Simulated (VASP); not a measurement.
# B5Ru3 in VASP: a series of runs, part 2 of 2

VASP 6.6.1.

### 5 Relaxation of cell and atoms, PBE

This run uses another cell than the first one, of 9.38 Å³/atom, 1.006 times its volume.

INCAR

```
  ALGO = Normal
  EDIFF = 1E-7
  EDIFFG = -0.08
  ENCUT = 600
  GGA = PE
  IBRION = 2
  ISIF = 3
  ISMEAR = 0
  LASPH = True
  LCHARG = False
  LREAL = False
  LWAVE = False
  NELM = 100
  NSW = 36
  PREC = Accurate
  SIGMA = 0.2
```

KPOINTS

```
k-points
0
Gamma
  6 6 2
```

POSCAR

```
B5Ru3
1.0
    2.9000000000      0.0000000000      0.0000000000
   -1.4500000000      2.5114736700      0.0000000000
    0.0000000000      0.0000000000     10.3000000000
B Ru
5 3
Direct
    0.3333333300      0.6666666700      0.6480000000
    0.6666666700      0.3333333300      0.7140000000
    0.3333333300      0.6666666700      0.3520000000
    0.6666666700      0.3333333300      0.2860000000
    0.6666666700      0.3333333300      0.0000000000
    0.3333333300      0.6666666700      0.1380000000
    0.3333333300      0.6666666700      0.8620000000
    0.6666666700      0.3333333300      0.5000000000
```

Potentials or basis: VASP PAW PBE potentials, release 64 (B, Ru_pv).

Command:

```bash
cat potpaw_PBE.64/B/POTCAR potpaw_PBE.64/Ru_pv/POTCAR > POTCAR
mpirun -np 1 vasp_std > vasp.out
```

OUTCAR:

```text
EDIFF = 1E-7
   EDIFFG = -0.08
   ENCUT = 600
   GGA = PE
   IBRION = 2
   ISIF = 3
   ISMEAR = 0
   LASPH = True
   LREAL = False
   NELM = 100
   NSW = 36
   PREC = Accurate

 ion  position               nearest neighbor table
   1  0.333  0.667  0.648-   2 1.81   2 1.81   2 1.81   7 2.20   8 2.26   8 2.26   8 2.26
   2  0.667  0.333  0.714-   1 1.81   1 1.81   1 1.81   8 2.20   7 2.26   7 2.26   7 2.26
   3  0.333  0.667  0.352-   4 1.81   4 1.81   4 1.81   6 2.20   8 2.26   8 2.26   8 2.26
   4  0.667  0.333  0.286-   3 1.81   3 1.81   3 1.81   8 2.20   6 2.26   6 2.26   6 2.26
   5  0.667  0.333  0.000-   6 2.20   7 2.20   6 2.20   7 2.20   6 2.20   7 2.20
   6  0.333  0.667  0.138-   5 2.20   5 2.20   5 2.20   3 2.20   4 2.26   4 2.26   4 2.26   7 2.84

   7  0.333  0.667  0.862-   5 2.20   5 2.20   5 2.20   1 2.20   2 2.26   2 2.26   2 2.26   6 2.84

   8  0.667  0.333  0.500-   2 2.20   4 2.20   1 2.26   3 2.26   1 2.26   3 2.26   3 2.26   1 2.26

  LATTYP: Found a hexagonal cell.
 ALAT       =     2.9000000000
 C/A-ratio  =     3.5517241379

  Lattice vectors:

 A1 = (   2.9000000000,   0.0000000000,   0.0000000000)
 A2 = (  -1.4500000000,   2.5114736700,   0.0000000000)
 A3 = (   0.0000000000,   0.0000000000,  10.3000000000)

Analysis of symmetry for initial positions (statically):
=====================================================================
 Subroutine PRICEL returns:
 Original cell was already a primitive cell.

[... 164 lines left out ...]
 number of electron      56.9999999 magnetization

 Free energy of the ion-electron system (eV)
  ---------------------------------------------------
  ext. energy  EPLUGINS =         0.00000000
  ---------------------------------------------------
  free energy    TOTEN  =       -63.57890023 eV

  energy without entropy =      -63.52382668  energy(sigma->0) =      -63.55136345

------------------------ aborting loop because EDIFF is reached ----------------------------------------

  FORCE on cell =-STRESS in cart. coord.  units (eV):
  Direction    XX          YY          ZZ          XY          YZ          ZX
  --------------------------------------------------------------------------------------
  -------------------------------------------------------------------------------------
  Total       -0.3391046     -0.3391046     -6.5673482      0.0000000      0.0000000      0.0000000
  in kB       -7.2423643     -7.2423643   -140.2609499      0.0000000      0.0000000      0.0000000
  external PRESSURE =     -51.5818928 kB  Pullay stress =       0.0000000 kB
[... 239 lines left out ...]
--------------------------------------- Ionic step        7  -------------------------------------------

 number of electron      56.9999997 magnetization

 Free energy of the ion-electron system (eV)
  ---------------------------------------------------
  ext. energy  EPLUGINS =         0.00000000
  ---------------------------------------------------
  free energy    TOTEN  =       -63.76940166 eV

  energy without entropy =      -63.72678363  energy(sigma->0) =      -63.74809265

 E-fermi :  10.8602     XC(G=0): -13.2416

 val. band max:       10.8419632574   @ k =   0.3333   0.3333   0.0000
 cond. band min:      10.8946433184   @ k =   0.5000   0.0000   0.5000
 fundamental gap:      0.0526800610
 Fermi energy:        10.8602494064

 k-point     1 :       0.0000    0.0000    0.0000
  band No.  band energies     occupation
      1     -33.2277      2.00000
      2     -33.0443      2.00000
      3     -32.8553      2.00000
      4     -32.6183      2.00000
      5     -32.6183      2.00000
      6     -32.4018      2.00000
[... 542 lines left out ...]
  FREE ENERGIE OF THE ION-ELECTRON SYSTEM (eV)
  ---------------------------------------------------
  free  energy   TOTEN  =       -63.7694016630 eV

  energy  without entropy=      -63.7267836342  energy(sigma->0) =      -63.74809265

 reached required accuracy - stopping structural energy minimisation
```

OSZICAR:

```text
N       E                     dE             d eps       ncg     rms          rms(c)
DAV:   1     0.605521926760E+03    0.60552E+03   -0.35250E+04   952   0.192E+03
DAV:   2    -0.377708963497E+02   -0.64329E+03   -0.63246E+03   988   0.528E+02
DAV:   3    -0.718793610610E+02   -0.34108E+02   -0.33518E+02  1262   0.106E+02
DAV:   4    -0.725838410165E+02   -0.70448E+00   -0.70115E+00  1112   0.137E+01
[... 82 lines left out ...]
DAV:   5    -0.637694036944E+02    0.28664E-04   -0.13369E-04  1112   0.772E-02    0.163E-02
DAV:   6    -0.637694027370E+02    0.95733E-06   -0.10651E-05  1074   0.196E-02    0.914E-03
DAV:   7    -0.637694017633E+02    0.97368E-06   -0.18106E-06  1080   0.905E-03    0.198E-03
DAV:   8    -0.637694016573E+02    0.10600E-06   -0.20474E-07   558   0.317E-03    0.745E-04
DAV:   9    -0.637694016630E+02   -0.56807E-08   -0.28691E-08   476   0.977E-04
   7 F= -.63769402E+02 E0= -.63748093E+02  d E =-.288805E-02
```

CONTCAR:

```text
B5Ru3
   1.00000000000000
     2.9180231934609178    0.0000000000000000    0.0000000000000000
    -1.4590115967304589    2.5270822133763975   -0.0000000000000000
    -0.0000000000000000    0.0000000000000000   10.0473116238116233
  B               Ru
     5     3
Direct
     0.3333333300000021    0.6666666699999979    0.6428820753494473
     0.6666666699999979    0.3333333300000021    0.7197315559461160
     0.3333333300000021    0.6666666699999979    0.3571179246505528
     0.6666666699999979    0.3333333300000021    0.2802684440538840
     0.6666666699999979    0.3333333300000021    0.0000000000000000
     0.3333333300000021    0.6666666699999979    0.1403821094489199
     0.3333333300000021    0.6666666699999979    0.8596178905510801
     0.6666666699999979    0.3333333300000021    0.5000000000000000

  0.00000000E+00  0.00000000E+00  0.00000000E+00
  0.00000000E+00  0.00000000E+00  0.00000000E+00
  0.00000000E+00  0.00000000E+00  0.00000000E+00
  0.00000000E+00  0.00000000E+00  0.00000000E+00
  0.00000000E+00  0.00000000E+00  0.00000000E+00
  0.00000000E+00  0.00000000E+00  0.00000000E+00
  0.00000000E+00  0.00000000E+00  0.00000000E+00
  0.00000000E+00  0.00000000E+00  0.00000000E+00
```

Wall time 3.8 min (1 thread of Intel Xeon Platinum 8175M at 2.50GHz (Skylake/Cascade Lake), shared host); peak memory 0.23 GiB.

What came out:

```
Free energy                            : -63.7694 eV
Relaxed volume                         : 9.26 Å³/atom
Relaxed cell                           : a = 2.918 Å, b = 2.918 Å, c = 10.047 Å, α = 90.00°, β = 90.00°, γ = 120.00°
Space group after relaxing (to 0.05 Å) : P-6m2 (No. 187)
Energy gained by relaxing              : 23.8 meV/atom
Ionic steps                            : 7
Pressure after relaxing                : -0.1 GPa
Largest force after relaxing           : 0.018 eV/Å
```

Forces on the atoms (eV/Å):
```
B    0.000  0.000  0.002
B    0.000  0.000  0.018
B    0.000  0.000 -0.002
B    0.000  0.000 -0.018
B    0.000  0.000  0.000
Ru   0.000  0.000  0.008
Ru   0.000  0.000 -0.008
Ru   0.000  0.000  0.000
```

Step by step:
| step | energy change (eV) | largest force (eV/Å) | pressure (GPa) | volume (Å³) |
| --- | --- | --- | --- | --- |
| 1 | 0.0000 | 0.9018 | -5.16 | 75.02 |
| 2 | -0.0653 | 0.7870 | 11.53 | 71.75 |
| 3 | -0.1337 | 0.6720 | 4.03 | 73.07 |
| 4 | -0.1855 | 0.3128 | -1.21 | 74.42 |
| 5 | -0.1876 | 0.2623 | -0.41 | 74.20 |
| 6 | -0.1896 | 0.1562 | 0.03 | 74.03 |
| 7 | -0.1905 | 0.0179 | -0.14 | 74.09 |

Final structure:
```cif
data_structure
_symmetry_space_group_name_H-M 'P 1'
_symmetry_Int_Tables_number 1
_cell_length_a 2.9180
_cell_length_b 2.9180
_cell_length_c 10.0473
_cell_angle_alpha 90.000
_cell_angle_beta 90.000
_cell_angle_gamma 120.000
_cell_volume 74.09
loop_
_atom_site_label
_atom_site_type_symbol
_atom_site_fract_x
_atom_site_fract_y
_atom_site_fract_z
_atom_site_occupancy
B1 B 0.33333 0.66667 0.64288 1
B2 B 0.66667 0.33333 0.71973 1
B3 B 0.33333 0.66667 0.35712 1
B4 B 0.66667 0.33333 0.28027 1
B5 B 0.66667 0.33333 0.00000 1
Ru1 Ru 0.33333 0.66667 0.14038 1
Ru2 Ru 0.33333 0.66667 0.85962 1
Ru3 Ru 0.66667 0.33333 0.50000 1
```

Levels at points of the mesh, in eV from the Fermi level:
```tsv
k point	band 27	band 28	band 29	band 30	band 31	band 32
(0.00, 0.00, 0.00)	-2.72	-1.53	-1.53	1.13	2.10	2.10
(0.50, 0.00, 0.00)	-1.11	-0.19	0.05	0.22	1.03	1.20
(0.00, 0.00, 0.50)	-2.25	-1.79	-1.79	1.11	2.41	2.41
(0.50, 0.00, 0.50)	-0.41	-0.33	0.03	0.56	0.96	1.21
```

Caveat: the k points lie up to 0.41 Å⁻¹ apart in the final cell; the relaxation stopped at a loose force limit of 0.08 eV/Å, so its end isn't a converged minimum.

### 6 Single point, PBE

This run uses another cell than the first one, of 9.27 Å³/atom, 0.995 times its volume.

INCAR

```
SYSTEM = B5Ru3
ALGO = Normal ; EDIFF = 1E-6
ENCUT = 520 ; GGA = PE
ISIF = 2 ; ISMEAR = 0
LASPH = .True. ; LCHARG = .False.
LREAL = .False. ; LWAVE = .False.
NBANDS = 38 ; NELM = 80
PREC = Accurate ; SIGMA = 0.2
```

KPOINTS

```
k-points
0
Gamma
  12 12 2
  0 0 0
```

POSCAR

```
B5Ru3
1.0
    2.9202319871     -0.0003580560     -0.0000572104
   -1.4604263098      2.5292614252     -0.0000635942
   -0.0000500897     -0.0002652453     10.0383568808
B Ru
5 3
Direct
    0.3333897849      0.6666819494      0.6428028185
    0.6666507856      0.3333349312      0.7201439562
    0.3333911791      0.6666726908      0.3571988421
    0.6666017636      0.3333181960      0.2798509699
    0.6666390414      0.3333541500     -0.0000018505
    0.3333116537      0.6666527700      0.1404822340
    0.3333587995      0.6666617044      0.8595247276
    0.6666569920      0.3333236082      0.4999983020
```

Potentials or basis: VASP PAW PBE potentials, release 64 (B, Ru_pv).

Command:

```bash
cat potpaw_PBE.64/B/POTCAR potpaw_PBE.64/Ru_pv/POTCAR > POTCAR
mpirun -np 1 vasp_std > vasp.out
```

OUTCAR:

```text
SYSTEM = B5Ru3
   EDIFF = 1E-6
   ENCUT = 520
   GGA = PE
   ISIF = 2
   ISMEAR = 0
   LASPH = .True.
   LREAL = .False.
   NELM = 80
   PREC = Accurate

 ion  position               nearest neighbor table
   1  0.333  0.667  0.643-   2 1.86   2 1.86   2 1.86   7 2.18   8 2.21   8 2.21   8 2.21
   2  0.667  0.333  0.720-   1 1.86   1 1.86   1 1.86   7 2.19   7 2.19   7 2.19   8 2.21
   3  0.333  0.667  0.357-   4 1.86   4 1.86   4 1.86   6 2.18   8 2.21   8 2.21   8 2.21
   4  0.667  0.333  0.280-   3 1.86   3 1.86   3 1.86   6 2.19   6 2.19   6 2.19   8 2.21
   5  0.667  0.333  1.000-   6 2.20   7 2.20   7 2.20   7 2.20   6 2.20   6 2.20
   6  0.333  0.667  0.140-   3 2.18   4 2.19   4 2.19   4 2.19   5 2.20   5 2.20   5 2.20   7 2.82
[... 1223 lines left out ...]
  in kB        0.0574869     -0.0420495      0.4160726      0.2965529      0.1251706      0.0478116
  external PRESSURE =       0.1438367 kB  Pullay stress =       0.0000000 kB

 VOLUME and BASIS-vectors are now :
 -----------------------------------------------------------------------------
  energy-cutoff  :      520.00
  volume of cell :       74.14
      direct lattice vectors                 reciprocal lattice vectors
     2.920231987 -0.000358056 -0.000057210     0.342462793  0.197742182  0.000006934
    -1.460426310  2.529261425 -0.000063594     0.000048481  0.395400331  0.000010448
    -0.000050090 -0.000265245 10.038356881     0.000001952  0.000003632  0.099617897

 POSITION                                       TOTAL-FORCE (eV/Angst)
 -----------------------------------------------------------------------------------
     -0.00010      1.68592      6.45262        -0.000590     -0.000352      0.000076
      1.45993      0.84266      7.22900         0.000299     -0.000339     -0.005852
     -0.00006      1.68598      3.58563        -0.001586     -0.000470     -0.000215
      1.45983      0.84274      2.80918         0.001104      0.000147      0.007113
      1.45985      0.84264     10.03828         0.000364     -0.000912      0.000448
     -0.00026      1.68598      1.41015         0.000159      0.000557     -0.010946
     -0.00017      1.68581      8.62815        -0.000712      0.000837      0.009066
      1.45997      0.84269      5.01910         0.000961      0.000531      0.000310
 -----------------------------------------------------------------------------------
    total drift:                                0.000002     -0.000002     -0.000128

  FREE ENERGIE OF THE ION-ELECTRON SYSTEM (eV)
  ---------------------------------------------------
  free  energy   TOTEN  =       -63.7334066030 eV

  energy  without entropy=      -63.6909320447  energy(sigma->0) =      -63.71216932
```

stdout:

```text
POSCAR found type information on POSCAR B Ru
 POSCAR found :  2 types and       8 ions
 scaLAPACK will be used
 -----------------------------------------------------------------------------
|                                                                             |
|           W    W    AA    RRRRR   N    N  II  N    N   GGGG   !!!           |
|           W    W   A  A   R    R  NN   N  II  NN   N  G    G  !!!           |
[... 38 lines left out ...]
 -----------------------------------------------------------------------------

 POSCAR, INCAR and KPOINTS ok, starting setup
 FFT: planning ... GRIDC
 FFT: planning ... GRID_SOFT
 FFT: planning ... GRID
 WAVECAR not read
 entering main loop
```

Wall time 6.1 min (1 thread of Intel Xeon Platinum 8175M at 2.50GHz (Skylake/Cascade Lake), shared host); peak memory 0.43 GiB.

Results:

```yaml
Free_energy: -63.7334 eV
Pressure: 0.0 GPa
Largest_force: 0.011 eV/Å
```

Forces in eV/Å, atoms in the order of the input:
```
B   -0.001  0.000  0.000
B    0.000  0.000 -0.006
B   -0.002  0.000  0.000
B    0.001  0.000  0.007
B    0.000 -0.001  0.000
Ru   0.000  0.001 -0.011
Ru  -0.001  0.001  0.009
Ru   0.001  0.001  0.000
```

### 7 Overview

| task | cell | k mesh | cutoff (eV) | smearing | gap on the mesh (eV) | pressure (GPa) | largest force (eV/Å) |
| --- | --- | --- | --- | --- | --- | --- | --- |
| single point | a = 2.918, b = 2.918, c = 10.108 Å, angles 90.0, 90.0, 120.0°, 8 atoms | 12 × 12 × 4 | 520 | gaussian 0.1 eV | none | 0.0 | 0.01 |
| single point | a = 2.923, b = 2.923, c = 10.028 Å, angles 90.0, 90.0, 120.0°, 8 atoms | 12 × 12 × 4 | 520 | gaussian 0.1 eV | none | 0.0 | 0.01 |
| relaxation of cell and atoms | relaxed from a = 2.900, b = 2.900, c = 10.300 Å, angles 90.0, 90.0, 120.0°, 8 atoms | 6 × 6 × 2 | 600 | gaussian 0.2 eV | none | -0.1 | 0.02 |
| single point | a = 2.920, b = 2.921, c = 10.038 Å, angles 90.0, 90.0, 120.0°, 8 atoms | 12 × 12 × 2 | 520 | gaussian 0.2 eV | none | 0.0 | 0.01 |

Alike in all rows: level PBE; potentials or basis VASP PAW PBE potentials, release 64 (B, Ru_pv); no spin polarisation.

Caveats: some runs use coarse meshes; the relaxation stopped at a loose force limit of 0.08 eV/Å, so its end isn't a converged minimum (some runs).

Total energies depend on the potentials used, so only differences within one code and one set of settings carry meaning.
